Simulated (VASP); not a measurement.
Set up this calculation in VASP 6.6.1, as the native input.

```yaml
Task: relaxation of cell and atoms
Functional: r2SCAN
Potentials_or_basis: VASP PAW PBE potentials, release 64 (Si)
Cutoff: 550 eV
k_mesh: 8 × 8 × 8
Occupations: gaussian, width 0.01 eV
Spin: no spin polarisation
Dipole_correction: no
Further_INCAR_settings: ALGO = Normal; EDIFF = 1e-07; IBRION = 2; EDIFFG = -0.0005; NSW = 80; ISIF = 3
```

The system is Si.

```
Si
1.0
     0.00000    2.71500    2.71500
     2.71500    0.00000    2.71500
     2.71500    2.71500    0.00000
Si
2
Direct
  0.00000 0.00000 0.00000
  0.25000 0.25000 0.25000
```

One way to write it, as run:

POSCAR

```
Si
1.0
    0.0000000000      2.7150000000      2.7150000000
    2.7150000000      0.0000000000      2.7150000000
    2.7150000000      2.7150000000      0.0000000000
Si
2
Direct
    0.0000000000      0.0000000000      0.0000000000
    0.2500000000      0.2500000000      0.2500000000
```

INCAR.step1

```
PREC     = Accurate       # precision mode
ENCUT    = 550            # plane-wave cutoff, eV
ISMEAR   = 0              # smearing method
SIGMA    = 0.01           # smearing width, eV
LREAL    = False          # projectors in reciprocal space
LASPH    = True           # aspherical terms in the spheres
NELM     = 120            # most SCF steps
GGA      = PE             # functional
ALGO     = Normal         # electronic algorithm
EDIFF    = 1E-5           # SCF threshold, eV
LWAVE    = True           # write WAVECAR
LCHARG   = False          # write CHGCAR
GGA_COMPAT= False        
IBRION   = 2              # ionic algorithm
ISIF     = 3              # what is computed and relaxed
EDIFFG   = -0.005         # ionic threshold
NELMIN   = 4            
NSW      = 100            # ionic steps
```

INCAR.step2

```
PREC     = Accurate       # precision mode
ENCUT    = 550            # plane-wave cutoff, eV
EDIFF    = 1E-7           # SCF threshold, eV
ISMEAR   = 0              # smearing method
SIGMA    = 0.01           # smearing width, eV
LREAL    = False          # projectors in reciprocal space
LASPH    = True           # aspherical terms in the spheres
NELM     = 120            # most SCF steps
ALGO     = Normal         # electronic algorithm
ISIF     = 3              # what is computed and relaxed
LWAVE    = False          # write WAVECAR
LCHARG   = False          # write CHGCAR
METAGGA  = R2SCAN         # meta-GGA
LMIXTAU  = True         
IBRION   = 2              # ionic algorithm
NSW      = 80             # ionic steps
EDIFFG   = -5E-4          # ionic threshold
ISTART   = 1            
GGA_COMPAT= False        
NELMIN   = 4
```

KPOINTS

```
Automatic mesh
0
Gamma
  8 8 8
```

Potentials or basis: VASP PAW PBE potentials, release 64 (Si).

Run with:

```console
$ cat potpaw_PBE.64/Si/POTCAR > POTCAR
$ cp INCAR.step1 INCAR
$ mpirun -np 1 vasp_std > vasp.out
$ cp INCAR.step2 INCAR
$ mpirun -np 1 vasp_std > vasp.out
```

Results of the run:

| Property | Result |
| --- | --- |
| Relaxed volume | 20.12 Å³/atom |
| Relaxed cell | a = 3.847 Å, b = 3.847 Å, c = 3.847 Å, α = 60.00°, β = 60.00°, γ = 60.00° |
| Space group after relaxing (to 0.1 Å) | Fd-3m (No. 227) |
| Energy gained by relaxing | 0.2 meV/atom |
| Ionic steps | 5 |
| Pressure after relaxing | 0.0 GPa |
| Band gap on the k mesh | 0.82 eV (least direct gap 2.76 eV) |

Caveat: the PAW data sets were made with another functional, which shifts forces and pressure a little.

It took 2.2 min on 1 thread of Intel Xeon 8481C, with other jobs on the host, peak memory 0.17 GiB.
